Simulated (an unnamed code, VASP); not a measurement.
Bi4C in VASP and in the unnamed code

File INCAR:

```
SYSTEM = Bi4C
ALGO = Normal ; EDIFF = 1E-6
ENCUT = 520 ; GGA = PE
ISIF = 2 ; ISMEAR = 0
LASPH = .TRUE. ; LCHARG = .FALSE.
LREAL = .FALSE. ; LWAVE = .FALSE.
NBANDS = 40 ; NELM = 60
PREC = Accurate ; SIGMA = 0.1
```

Contents of KPOINTS:

```
k-points
0
G
  4 4 4
  0 0 0
```

POSCAR

```
Bi4C
1.0
    5.4727260200      0.0000000000      0.0000000000
    0.0000000000      5.4727260200      0.0000000000
    0.0000000000      0.0000000000      5.4727260200
Bi C
4 1
Direct
    0.0000000000      0.5000000000      0.5000000000
    0.5000000000      0.0000000000      0.5000000000
    0.5000000000      0.5000000000      0.0000000000
    0.5000000000      0.5000000000      0.5000000000
    0.0000000000      0.0000000000      0.0000000000
```

Input for the unnamed code:

```yaml
crystal:
  lattice:
    - [5.47272602, 0.0, 0.0]
    - [0.0, 5.47272602, 0.0]
    - [0.0, 0.0, 5.47272602]
  atoms:
    - { symbol: Bi, position: [0.0, 0.5, 0.5] }
    - { symbol: Bi, position: [0.5, 0.0, 0.5] }
    - { symbol: Bi, position: [0.5, 0.5, 0.0] }
    - { symbol: Bi, position: [0.5, 0.5, 0.5] }
    - { symbol: C, position: [0.0, 0.0, 0.0] }
basis:
  ecutwfc: 420
kpoints:
  mp_grid: { grid: [4, 4, 4] }
hamiltonian:
  xc: pbe
scf:
  occupations: { method: gaussian, width: 0.1 }
  lower_state_search: "off"
output:
  forces: true
  stress: true
  eigenvalues: true
```

Alike in both runs: task single point; functional PBE; k mesh 4 × 4 × 4; occupations gaussian, width 0.1 eV; no spin polarisation.

```csv
,VASP,unnamed code
version,VASP 6.6.1,unnamed code
potentials or method,"VASP PAW PBE potentials, release 64 (Bi_d, C)","scalar-relativistic, plane waves, PAW"
plane-wave cutoff (eV),520,420
valence electrons in the cell,64,64
```

|  | VASP | unnamed code | unnamed code less VASP |
| --- | --- | --- | --- |
| gap on the k mesh at the Fermi level (eV) | none | none | - |
| pressure (GPa) | 11.4 | 11.4 | +0.09 |

A gap of «none» marks a metal or a gap that the smearing closes.

Neither program's run includes spin-orbit coupling.

Run times:

- unnamed code: 3.3 s of wall time on 1 thread of an Arm Neoverse V2, started by `dft run input.yaml --threads 1 --pin off --max-ram 2560MiB --backend cpu --events-out ev --progress --plain --runs-dir out`.

Each run was timed once on a host shared with other jobs, which can slow it. A time includes anything else that the run computed. The unnamed code was a development build. These times show the scale of the cost.
